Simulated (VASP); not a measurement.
**MoSe3: single point with r2SCAN**

The system is MoSe3.

```
Mo Se
1.0
     6.69061    0.00000    0.00000
    -3.34531    5.79424    0.00000
     0.00000    0.00000    3.00556
Mo Se
1 3
Direct
  0.00000 0.00000 0.00000
  0.29920 0.00000 0.50000
  0.00000 0.29920 0.50000
  0.70080 0.70080 0.50000
```

| Item | Value |
| --- | --- |
| Program | VASP 6.6.1 |
| Task | single point |
| Functional | r2SCAN |
| Potentials or basis | VASP PAW PBE potentials, release 64 (Mo_sv, Se) |
| Cutoff | 520 eV |
| k mesh | 6 × 6 × 12 |
| Occupations | gaussian, width 0.1 eV |
| Spin | no spin polarisation |
| Dipole correction | no |
| Further INCAR settings | ALGO = Normal; EDIFF = 1e-06; NBANDS = 24 |

```json
{
  "Pressure": "-1.0 GPa",
  "Largest force": "0.159 eV/Å",
  "Band gap on the k mesh": "zero (bands 16 and 17 overlap by 0.09 eV)"
}
```

Forces in eV/Å, atoms in the order of the input:
```
Mo   0.000  0.000  0.000
Se  -0.159  0.000  0.000
Se   0.079 -0.137  0.000
Se   0.079  0.137  0.000
```

Stress tensor (GPa, compression positive):
```
-1.14  0.00  0.00
 0.00 -1.14  0.00
 0.00  0.00 -0.87
```

Levels at points of the mesh, in eV from the Fermi level:
```
           k point  band 14  band 15  band 16  band 17  band 18  band 19
(0.00, 0.00, 0.00)    -1.62    -1.62    -1.55     1.42     2.05     2.05
(0.50, 0.00, 0.00)    -1.63    -1.58    -1.39     1.43     1.45     1.52
(0.00, 0.00, 0.50)    -0.67    -0.43    -0.43     0.22     0.22     2.02
(0.50, 0.00, 0.50)    -1.20    -0.85    -0.13     0.09     0.12     2.07
```

It took 3.5 min on 1 thread of Intel(R) Xeon(R) 6975P-C (Granite Rapids) (shared host), peak memory 0.33 GiB.

Caveat: the PAW data sets were made with another functional, which shifts forces and pressure a little.
